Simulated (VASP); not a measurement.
A run of VASP 6.6.1:

POSCAR

```
LiF
1.0
    0.0000000000      1.9948989856      1.9948989856
    1.9948989856      0.0000000000      1.9948989856
    1.9948989856      1.9948989856      0.0000000000
Li F
1 1
Direct
    0.0000000000      0.0000000000      0.0000000000
    0.5000000000      0.5000000000      0.5000000000
```

Contents of INCAR.step1:

```
SYSTEM = LiF
ALGO     = Normal         ! electronic algorithm
EDIFF    = 1E-4           ! SCF threshold, eV
ENCUT    = 600            ! plane-wave cutoff, eV
GGA      = PE             ! functional
ISMEAR   = 0              ! smearing method
LASPH    = .TRUE.         ! aspherical terms in the spheres
LCHARG   = .FALSE.        ! write CHGCAR
LREAL    = .FALSE.        ! projectors in reciprocal space
LWAVE    = .TRUE.         ! write WAVECAR
NELM     = 60             ! most SCF steps
PREC     = Accurate       ! precision mode
SIGMA    = 0.01           ! smearing width, eV
```

The input INCAR.step2:

```
SYSTEM = LiF
ALGO     = Normal         ! electronic algorithm
EDIFF    = 1E-6           ! SCF threshold, eV
EDIFFG   = -0.002         ! ionic threshold
ENCUT    = 600            ! plane-wave cutoff, eV
IBRION   = 2              ! ionic algorithm
ISIF     = 3              ! what is computed and relaxed
ISMEAR   = 0              ! smearing method
ISTART   = 1            
LASPH    = .TRUE.         ! aspherical terms in the spheres
LCHARG   = .FALSE.        ! write CHGCAR
LMIXTAU  = .TRUE.       
LREAL    = .FALSE.        ! projectors in reciprocal space
LWAVE    = .FALSE.        ! write WAVECAR
METAGGA  = R2SCAN         ! meta-GGA
NELM     = 60             ! most SCF steps
NSW      = 100            ! ionic steps
PREC     = Accurate       ! precision mode
PSTRESS  = 10.0         
SIGMA    = 0.01           ! smearing width, eV
```

The input KPOINTS:

```
k-points
0
G
  10 10 10
  0 0 0
```

Potentials or basis: VASP PAW PBE potentials, release 64 (Li_sv, F).

Launch:

```bash
$ cat potpaw_PBE.64/Li_sv/POTCAR potpaw_PBE.64/F/POTCAR > POTCAR
$ cp INCAR.step1 INCAR
$ mpirun -np 1 vasp_std > vasp.out
$ cp INCAR.step2 INCAR
$ mpirun -np 1 vasp_std > vasp.out
```

Hardware: 1 thread of Intel Xeon 6975P-C, with other jobs on the host.

Estimate the wall time of this run.

Run time: 85 s on 1 thread of Intel Xeon 6975P-C, on a shared host, peak memory 0.14 GiB. Counts: k points 47, ion steps 4.
